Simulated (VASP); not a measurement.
The system is Al4B3P.

```
Al B P
1.0
     3.02548   -3.25835    0.00000
     3.02548    3.25835    0.00000
     0.00000    0.00000    5.22735
Al B P
4 3 1
Cartesian
  2.5962 1.6496 1.4590
  3.4548 -1.6496 1.4590
  3.4548 1.6496 3.7684
  2.5962 -1.6496 3.7684
  3.0255 -1.9625 0.0000
  3.0255 1.9625 0.0000
  3.0255 0.0000 2.6137
  0.0000 0.0000 2.6137
```

The cell was generated, and may not be a known phase.

| Item | Value |
| --- | --- |
| Program | VASP 6.6.1 |
| Task | relaxation of cell and atoms |
| Functional | PBE |
| Potentials or basis | VASP PAW PBE potentials, release 64 (Al, B, P) |
| Cutoff | 500 eV |
| k mesh | 4 × 4 × 3 |
| Occupations | gaussian, width 0.2 eV |
| Spin | no spin polarisation |

At the start: pressure 92.2 GPa; volume 12.88 Å³/atom.

Where does the relaxation end?

Over 30 steps the energy falls by 2649.7 meV/atom and the volume is 15.76 Å³/atom (+22.4 %); space group C222 (No. 21, to 0.1 Å) before, Cmmm (No. 65, to 0.1 Å).

The path:
| step | energy change (eV) | largest force (eV/Å) | pressure (GPa) | volume (Å³) |
| --- | --- | --- | --- | --- |
| 1 | 0.0000 | 12.9983 | 92.19 | 103.06 |
| 2 | -10.6421 | 2.9794 | -2.23 | 247.36 |
| 3 | -11.0471 | 2.9959 | -2.21 | 237.43 |
| 4 | -11.4570 | 3.0504 | -2.15 | 227.96 |
| 5 | -14.5976 | 5.0503 | 5.90 | 158.66 |
| 6 | -14.0384 | 5.7178 | 25.37 | 129.24 |
| 7 | -14.5740 | 5.5004 | 9.02 | 151.85 |
| 8 | -14.6539 | 5.6539 | 11.37 | 147.01 |
| 9 | -17.4895 | 1.3178 | -8.13 | 182.40 |
| 10 | -17.5372 | 1.6507 | -6.67 | 177.20 |
| 11 | -18.9598 | 1.8346 | -3.17 | 163.69 |
| 12 | -19.3715 | 2.4484 | 2.47 | 152.97 |
| 13 | -20.0443 | 0.7872 | 1.33 | 151.66 |
| 14 | -20.0634 | 0.2371 | 1.36 | 151.41 |
| 15 | -20.2390 | 0.4369 | -2.44 | 154.85 |
| 16 | -20.2462 | 0.4730 | -3.24 | 155.63 |
| 17 | -20.3847 | 0.4179 | -3.17 | 152.51 |
| 18 | -20.4788 | 0.4943 | -3.05 | 148.69 |
| 19 | -20.4911 | 0.6115 | -2.94 | 146.90 |
| 20 | -20.6267 | 0.7149 | 0.08 | 139.56 |
| 21 | -20.6421 | 0.8495 | 1.68 | 136.33 |
| 22 | -20.7594 | 0.7216 | 2.02 | 133.57 |
| 23 | -20.9733 | 0.8713 | 3.62 | 125.34 |
| 24 | -21.1351 | 0.5207 | 0.39 | 126.59 |
| 25 | -21.1497 | 0.3915 | -0.84 | 127.11 |
| 26 | -21.1814 | 0.2438 | -0.28 | 126.37 |
| 27 | -21.1887 | 0.4108 | 0.20 | 125.81 |
| 28 | -21.1952 | 0.2533 | 0.23 | 125.83 |
| 29 | -21.1961 | 0.0885 | 0.21 | 125.83 |
| 30 | -21.1978 | 0.0537 | 0.17 | 126.11 |

Final structure:
```yaml
crystal:
  lattice:
    - [2.80628, -3.51813, 0.00000]
    - [2.80628, 3.51813, 0.00000]
    - [0.00000, 0.00000, 6.38686]
  atoms:
    - { symbol: Al, position: [0.28414, 0.71488, 0.27154] }
    - { symbol: Al, position: [0.71586, 0.28512, 0.27154] }
    - { symbol: Al, position: [0.28512, 0.71586, 0.72846] }
    - { symbol: Al, position: [0.71488, 0.28414, 0.72846] }
    - { symbol: B, position: [0.88448, 0.11552, 0.00000] }
    - { symbol: B, position: [0.11552, 0.88448, 0.00000] }
    - { symbol: B, position: [0.50000, 0.50000, 0.50000] }
    - { symbol: P, position: [0.00000, 0.00000, 0.50000] }
```

Caveat: the k points lie up to 0.36 Å⁻¹ apart in the final cell, too coarse for converged energies and pressures of a metal; the volume moved by over 15 % at a fixed basis, so the end points are rough; the relaxation stopped at a loose force limit of 0.08 eV/Å, so its end isn't a converged minimum.

The PBE cell relaxation behind this (8 atoms in its input) took 8.3 min (wall time) on one MPI rank of Intel Xeon 8481C. Launch command: `mpirun -np 1 vasp_std > vasp.out`. The host was shared with other jobs.
